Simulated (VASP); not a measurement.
# CoPt2O2 in VASP: notebook, part 2 of 2

VASP 6.6.1. The steps go on from the part before.

## Step 4: Single point, PBEsol

This run uses another cell than the first one, of 14.91 Å³/atom.

File INCAR:

```
  PREC = Accurate
  ENCUT = 520
  EDIFF = 1E-6
  ISMEAR = 0
  SIGMA = 0.1
  LREAL = False
  LASPH = True
  NELM = 100
  ALGO = Normal
  ISIF = 2
  LWAVE = False
  LCHARG = True
  LDIPOL = True
  IDIPOL = 3
  DIPOL = 0.5 0.5 0.500
  GGA = PS
  LELF = True
  LVHAR = True
  LVACPOTAV = True
  NBANDS = 28
```

File KPOINTS:

```
regular mesh
0
Gamma
  12 12 1
```

File POSCAR:

```
CoPt2O2
1.0
    2.8101831225      0.0000000000      0.0000000000
   -1.4050915612      2.4336899733      0.0000000000
    0.0000000000      0.0000000000     10.8988731690
Pt O Co
2 2 1
Direct
    0.6666666667      0.3333333333      0.2293815114
    0.3333333333      0.6666666667      0.7706184886
    0.6666666667      0.3333333333      0.4116215157
    0.3333333333      0.6666666667      0.5883784843
    0.0000000000      0.0000000000      0.5000000000
```

Potentials or basis: VASP PAW PBE potentials, release 64 (Pt, O, Co).

Started as:

```
cat potpaw_PBE.64/Pt/POTCAR potpaw_PBE.64/O/POTCAR potpaw_PBE.64/Co/POTCAR > POTCAR
mpirun -np 1 vasp_std > vasp.out
```

OUTCAR:

```text
PREC = Accurate
   ENCUT = 520
   EDIFF = 1E-6
   ISMEAR = 0
   LREAL = False
   LASPH = True
   NELM = 100
   ISIF = 2
   GGA = PS

 ion  position               nearest neighbor table
   1  0.667  0.333  0.229-   3 1.99
   2  0.333  0.667  0.771-   4 1.99
   3  0.667  0.333  0.412-   5 1.89   5 1.89   5 1.89   1 1.99
   4  0.333  0.667  0.588-   5 1.89   5 1.89   5 1.89   2 1.99
   5  0.000  0.000  0.500-   3 1.89   4 1.89   4 1.89   3 1.89   3 1.89   4 1.89

  LATTYP: Found a hexagonal cell.
 ALAT       =     2.8101831225
 C/A-ratio  =     3.8783498064

  Lattice vectors:

 A1 = (   2.8101831225,   0.0000000000,   0.0000000000)
 A2 = (  -1.4050915612,   2.4336899733,   0.0000000000)
 A3 = (   0.0000000000,   0.0000000000,  10.8988731690)

Analysis of symmetry for initial positions (statically):
=====================================================================
 Subroutine PRICEL returns:
 Original cell was already a primitive cell.

 Routine SETGRP: Setting up the symmetry group for a
 hexagonal supercell.

 Subroutine GETGRP returns: Found 12 space group operations
 (whereof 12 operations were pure point group operations)
 out of a pool of 24 trial point group operations.

The static configuration has the point symmetry D_3d.

Analysis of symmetry for dynamics (positions and initial velocities):
=====================================================================
 Subroutine PRICEL returns:
 Original cell was already a primitive cell.

 Routine SETGRP: Setting up the symmetry group for a
 hexagonal supercell.

 Subroutine GETGRP returns: Found 12 space group operations
 (whereof 12 operations were pure point group operations)
 out of a pool of 24 trial point group operations.

The dynamic configuration has the point symmetry D_3d.
[... 116 lines left out ...]
   IALGO  =     38    algorithm
   IMIX   =      4    mixing-type and parameters
     AMIX     =   0.40;   BMIX     =  1.00
     AMIX_MAG =   1.60;   BMIX_MAG =  1.00
  volume/ion in A,a.u.               =      14.91       100.60
  Fermi-wavevector in a.u.,A,eV,Ry     =   1.341351  2.534785 24.479892  1.799221
  Thomas-Fermi vector in A             =   2.469591
   LORBIT       =      0    0 simple, 1 ext, 2 COOP (PROOUT), +10 PAW based schemes
   GGA     = PS    functional components
   LHFCALC =     F    Hartree Fock is set to
   AEXX    =    0.0000 exact exchange contribution
   IVDW    =     0    specifies the selected vdW correction
   LEPSILON=     F    determine dielectric tensor
   LRPA    =     F    only Hartree local field effects (RPA)
 non-spin polarized calculation
 Gauss-broadening in eV      SIGMA  =   0.10
  energy-cutoff  :      520.00
  volume of cell :       74.54
 maximum number of plane-waves:      2021
 NGX is ok and might be reduce to    24
   NGX = 11   NGY = 11   NGZ = 41

 number of electron      41.0000009 magnetization

 dipolmoment           0.000000      0.000000     -0.000000 electrons x Angstroem

 Free energy of the ion-electron system (eV)
  ---------------------------------------------------
  ext. energy  EPLUGINS =         0.00000000
  ---------------------------------------------------
  free energy    TOTEN  =       -32.86448539 eV

  energy without entropy =      -32.82374254  energy(sigma->0) =      -32.84411397

 E-fermi :   5.6503     XC(G=0): -10.9818

 val. band max:        5.6265785492   @ k =   0.3333   0.1667   0.0000
 cond. band min:       5.6659772068   @ k =   0.0833   0.0833   0.0000
 fundamental gap:      0.0393986576
 Fermi energy:         5.6503249712

 k-point     1 :       0.0000    0.0000    0.0000
  band No.  band energies     occupation
      1     -16.0079      2.00000
      2     -14.3114      2.00000
      3      -3.5744      2.00000
      4      -1.4873      2.00000
      5      -1.2321      2.00000
      6      -0.9743      2.00000
[... 578 lines left out ...]
     27      13.3248      0.00000
     28      13.3249      0.00000

------------------------ aborting loop because EDIFF is reached ----------------------------------------

  FORCE on cell =-STRESS in cart. coord.  units (eV):
  Direction    XX          YY          ZZ          XY          YZ          ZX
  --------------------------------------------------------------------------------------
  -------------------------------------------------------------------------------------
  Total       -3.8530828     -3.8530828      3.9291058     -0.0000000      0.0000000      0.0000000
  in kB      -82.8204242    -82.8204242     84.4545078     -0.0000000      0.0000000      0.0000000
  external PRESSURE =     -27.0621136 kB  Pullay stress =       0.0000000 kB

 VOLUME and BASIS-vectors are now :
 -----------------------------------------------------------------------------
  energy-cutoff  :      520.00
  volume of cell :       74.54
      direct lattice vectors                 reciprocal lattice vectors
     2.810183122  0.000000000  0.000000000     0.355848696  0.205449340  0.000000000
    -1.405091561  2.433689973  0.000000000     0.000000000  0.410898681  0.000000000
     0.000000000  0.000000000 10.898873169     0.000000000  0.000000000  0.091752605

 POSITION                                       TOTAL-FORCE (eV/Angst)
 -----------------------------------------------------------------------------------
      1.40509      0.81123      2.50000         0.000000     -0.000000     -0.872333
     -0.00000      1.62246      8.39887         0.000000      0.000000      0.872333
      1.40509      0.81123      4.48621        -0.000000     -0.000000      0.366112
     -0.00000      1.62246      6.41266         0.000000     -0.000000     -0.366112
      0.00000      0.00000      5.44944         0.000000     -0.000000      0.000000
 -----------------------------------------------------------------------------------
    total drift:                               -0.000000      0.000000      0.000000

  FREE ENERGIE OF THE ION-ELECTRON SYSTEM (eV)
  ---------------------------------------------------
  free  energy   TOTEN  =       -32.8644853911 eV

  energy  without entropy=      -32.8237425392  energy(sigma->0) =      -32.84411397
```

OSZICAR:

```text
N       E                     dE             d eps       ncg     rms          rms(c)
DAV:   1     0.350294766703E+03    0.35029E+03   -0.20130E+04  1064   0.150E+03
DAV:   2    -0.279878011474E+01   -0.35309E+03   -0.32935E+03  1176   0.360E+02
DAV:   3    -0.371735998161E+02   -0.34375E+02   -0.33079E+02  1188   0.125E+02
[... 12 lines left out ...]
DAV:  16    -0.328646138090E+02    0.35882E-03   -0.77523E-04  1604   0.191E-01    0.138E-01
DAV:  17    -0.328645491558E+02    0.64653E-04   -0.78377E-05  1620   0.784E-02    0.990E-02
DAV:  18    -0.328644995288E+02    0.49627E-04   -0.87583E-05  1576   0.914E-02    0.495E-02
DAV:  19    -0.328644856220E+02    0.13907E-04   -0.41997E-05  1456   0.579E-02    0.121E-02
DAV:  20    -0.328644853911E+02    0.23092E-06   -0.15534E-06   676   0.880E-03
   1 F= -.32864485E+02 E0= -.32844114E+02  d E =-.407429E-01
```

stdout:

```text
POSCAR found type information on POSCAR PtO Co
 POSCAR found :  3 types and       5 ions
 scaLAPACK will be used
 -----------------------------------------------------------------------------
|                                                                             |
[... 73 lines left out ...]
|     field-free region was found. Please increase the size of  your cell     |
|     in the dimension of the dipole correction to obtain accurate            |
|     workfunction values.                                                    |
|                                                                             |
 -----------------------------------------------------------------------------
```

Run time: 91 s. Hardware: 1 thread of Intel Xeon 8259CL, shared host; peak memory 0.23 GiB.

Results:

* Free energy: -32.8645 eV
* Largest force: 0.872 eV/Å
* Band gap on the k mesh: zero (an odd number of electrons rules out a gap without spin polarisation)

Forces in eV/Å, atoms in the order of the input:
```
Pt   0.000  0.000 -0.872
Pt   0.000  0.000  0.872
O    0.000  0.000  0.366
O    0.000  0.000 -0.366
Co   0.000  0.000  0.000
```

Levels at points of the mesh, in eV from the Fermi level:
| k point | band 18 | band 19 | band 20 | band 21 | band 22 | band 23 |
| --- | --- | --- | --- | --- | --- | --- |
| (0.00, 0.00, 0.00) | -1.15 | -1.15 | -0.65 | -0.65 | -0.44 | -0.40 |
| (0.50, 0.00, 0.00) | -0.20 | 0.11 | 0.34 | 0.34 | 1.62 | 1.63 |

Caveat: the k points lie up to 0.58 Å⁻¹ apart, too coarse for converged energies and pressures of a metal; the PAW data sets were made with another functional, which shifts forces and pressure a little; spin-orbit coupling is left out, which moves the levels of the heavy elements; an odd number of electrons without spin polarisation forces a metal; a magnetic or distorted state may lie lower; the run has no spin polarisation.

## Step 5: The runs side by side

| task | cell | atoms held fixed (from 0) | gap on the mesh (eV) | largest force (eV/Å) |
| --- | --- | --- | --- | --- |
| relaxation of the atoms | atoms relaxed from a = 2.810, b = 2.810, c = 22.899 Å, angles 90.0, 90.0, 120.0°, 5 atoms, atomic positions A | [0, 2] | none | - |
| single point | a = 2.810, b = 2.810, c = 22.899 Å, angles 90.0, 90.0, 120.0°, 5 atoms, atomic positions B | - | none | 0.70 |
| single point | a = 2.810, b = 2.810, c = 10.899 Å, angles 90.0, 90.0, 120.0°, 5 atoms, atomic positions A | - | none | 0.87 |

Alike in all rows: level PBEsol; potentials or basis VASP PAW PBE potentials, release 64 (Pt, O, Co); no spin polarisation; k mesh 12 × 12 × 1; cutoff (eV) 520; smearing gaussian 0.1 eV.

Caveats: some runs use coarse meshes; the PAW data sets were made with another functional, which shifts forces and pressure a little; spin-orbit coupling is left out, which moves the levels of the heavy elements; an odd number of electrons without spin polarisation forces a metal; a magnetic or distorted state may lie lower; the run has no spin polarisation.

Total energies depend on the potentials used, so only differences within one code and one set of settings carry meaning.

The gap in the log of VASP goes by the Fermi energy; the results here count the filled bands.